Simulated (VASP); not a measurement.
**Be3ZnSe4: single point with PBE**

The system is Be3ZnSe4.

```
CELL_PARAMETERS angstrom
5.30641 0.00000 0.00000
0.00000 5.30641 0.00000
0.00000 0.00000 5.30641
ATOMIC_POSITIONS crystal
Be 0.50000 0.00000 0.00000
Be 0.00000 0.00000 0.50000
Be 0.00000 0.50000 0.00000
Zn 0.50000 0.50000 0.50000
Se 0.75000 0.25000 0.75000
Se 0.75000 0.75000 0.25000
Se 0.25000 0.25000 0.25000
Se 0.25000 0.75000 0.75000
```

```json
{"Program": "VASP 6.6.1", "Task": "single point", "Functional": "PBE", "Potentials or basis": "VASP PAW PBE potentials, release 64 (Be, Zn, Se)", "Cutoff": "520 eV", "k mesh": "4 × 4 × 4", "Occupations": "gaussian, width 0.1 eV", "Spin": "no spin polarisation", "Dipole correction": "no", "Further INCAR settings": "ALGO = Normal; EDIFF = 1e-06; NBANDS = 31"}
```

```
Pressure               : 2.1 GPa
Band gap on the k mesh : 2.68 eV
```

Levels at points of the mesh, in eV from the valence-band top:
```csv
k point,band 19,band 20,band 21,band 22,band 23,band 24
"(0.00, 0.00, 0.00)",0.00,0.00,0.00,2.68,2.68,2.68
"(0.50, 0.00, 0.00)",-1.67,-1.39,-1.39,3.54,3.94,5.24
"(0.50, 0.50, 0.00)",-1.15,-0.97,-0.97,4.64,4.69,4.69
"(0.50, 0.50, 0.50)",-0.79,-0.79,-0.79,3.42,3.79,3.79
```

Run time: 40 s on 1 thread of AMD EPYC 7R13 Processor (Zen 3), on a shared host, peak memory 0.22 GiB.

A k mesh can miss the band edges.
